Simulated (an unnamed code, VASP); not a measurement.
# Fe in VASP and in the unnamed code

```xyz
2
Lattice="0.0000 2.4060 2.4060 2.4060 0.0000 2.4060 2.4060 2.4060 0.0000" Properties=species:S:1:pos:R:3 pbc="T T T"
Fe    0.6015    0.6015    0.6015
Fe    4.2104    4.2104    4.2104
```

Alike in both runs: functional r2SCAN; k mesh 11 × 11 × 11; occupations fermi-dirac, width 0.1 eV; no spin polarisation.

The unnamed code relaxed the structure, and its values are those at the end. VASP's run is a single point on that final structure, the one shown.

|  | VASP | unnamed code |
| --- | --- | --- |
| version | VASP 6.6.1 | unnamed code |
| potentials or method | VASP PAW PBE potentials, release 64 (Fe) | plane waves (500 eV) with PAW, scalar-relativistic |
| plane-wave cutoff (eV) | 660 | 500 |
| valence electrons in the cell | 16 | 32 |

```csv
,VASP,unnamed code,unnamed code less VASP
pressure (GPa),-1.0,0.0,+1.00
```

VASP's potentials were made for PBE, not for r2SCAN. With one functional, cell and mesh, what is left measures potentials, basis and numerics. VASP's potentials hold 16 valence electrons a cell and the unnamed code's 32, so a difference there can come from the potentials and not from the codes.

Time and hardware:

- unnamed code: 50 s of wall time on 1 thread of an Intel Xeon Platinum 8259CL (Skylake/Cascade Lake), started by `dft run input.yaml --threads 1 --pin off --max-ram 3584MiB --backend cpu --events-out ev --progress --plain --runs-dir out`.

Each time is that of a single run on a shared host, so it is rough. The unnamed code's time covers its whole relaxation, of 7 steps. The unnamed code was a development build.
